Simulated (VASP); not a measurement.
Write the native input for VASP 6.6.1 that does the following.

```
Task                   : single point
Functional             : PBE
Potentials or basis    : VASP PAW PBE potentials, release 64 (Na_pv, H)
Cutoff                 : 500 eV
k mesh                 : 6 × 6 × 4
Occupations            : gaussian, width 0.1 eV
Spin                   : no spin polarisation
Dipole correction      : no
Further INCAR settings : ALGO = Normal; EDIFF = 1e-06; NBANDS = 13
```

The structure of NaH3 lies in POSCAR:

```
NaH3
1.0
    2.2898371109     -2.2883353984      0.0000000000
    2.2898371109      2.2883353984      0.0000000000
   -1.9554596426      0.0000000000      5.6421841552
Na H
1 3
Direct
    0.0000000000      0.0000000000      0.0000000000
    0.5000000000      0.5000000000      0.0000000000
    0.9206972723      0.9206972723      0.4534842279
    0.0793027277      0.0793027277      0.5465157721
```

One way to write it, as run:

INCAR

```
SYSTEM = NaH3
  ALGO = Normal
  EDIFF = 1E-6
  ENCUT = 500
  GGA = PE
  GGA_COMPAT = .FALSE.
  ISIF = 2
  ISMEAR = 0
  LASPH = .TRUE.
  LCHARG = .TRUE.
  LELF = .TRUE.
  LREAL = .FALSE.
  LVHAR = .TRUE.
  LWAVE = .FALSE.
  NBANDS = 13
  NELM = 120
  PREC = Accurate
  SIGMA = 0.1
```

KPOINTS

```
k-points
0
G
  6 6 4
  0 0 0
```

Potentials or basis: VASP PAW PBE potentials, release 64 (Na_pv, H).

The run is started by

```sh
$ cat potpaw_PBE.64/Na_pv/POTCAR potpaw_PBE.64/H/POTCAR > POTCAR
$ mpirun -np 1 vasp_std > vasp.out
```

It gave:

| Property | Result |
| --- | --- |
| Pressure | -0.1 GPa |
| Largest force | 0.009 eV/Å |
| Band gap on the k mesh | 2.96 eV (least direct gap 3.99 eV) |

It took 26 s on 1 thread of Intel Xeon 8481C, on a shared host, peak memory 0.17 GiB.
